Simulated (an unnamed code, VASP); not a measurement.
# HfO2: VASP beside the unnamed code

```
Hf O
1.0
     3.84321    0.00000   -0.00010
     0.00000    3.46293    0.00000
    -1.33123    0.00000    5.26020
Hf O
2 4
Direct
  0.16780 0.25000 0.76919
  0.83220 0.75000 0.23081
  0.76414 0.25000 0.42001
  0.73459 0.25000 0.93494
  0.23586 0.75000 0.57999
  0.26541 0.75000 0.06506
```

Alike in both runs: functional PBE; dispersion D3(BJ); k mesh 6 × 8 × 4; no spin polarisation.

The unnamed code relaxed the structure, and its values are those at the end. VASP's run is a single point on that final structure, the one shown.

|  | VASP | unnamed code |
| --- | --- | --- |
| version | VASP 6.6.1 | unnamed code |
| potentials or method | VASP PAW PBE potentials, release 64 (Hf_pv, O) | scalar-relativistic, plane waves, PAW |
| plane-wave cutoff (eV) | 600 | 420 |
| occupations | gaussian, width 0.01 eV | fixed |
| valence electrons in the cell | 44 | 76 |

VASP gave:

- gap on the k mesh at the Fermi level (eV): 4.87
- least direct gap on the mesh (eV): 4.87
- pressure (GPa): -3.2
- rms of the force components (eV/Å): 0.048

Task: Which values does the unnamed code return?

Result: gap on the k mesh at the Fermi level (eV): 4.90; least direct gap on the mesh (eV): 4.90; pressure (GPa): 0.0; rms of the force components (eV/Å): 0.000.

VASP's potentials hold 44 valence electrons a cell and the unnamed code's 76, so a difference there can come from the potentials and not from the codes.

Spin-orbit coupling is off throughout.

Run times:

- unnamed code: 75 s of wall time on 1 thread of an Arm Neoverse V2, started by `dft run input.yaml --threads 1 --pin off --max-ram 2560MiB --backend cpu --events-out ev --progress --plain --runs-dir out`.

Each time is that of a single run on a host shared with other jobs, which can slow it. The unnamed code's time covers its whole relaxation, of 6 steps. The unnamed code was a development build. These times show the scale of the cost.
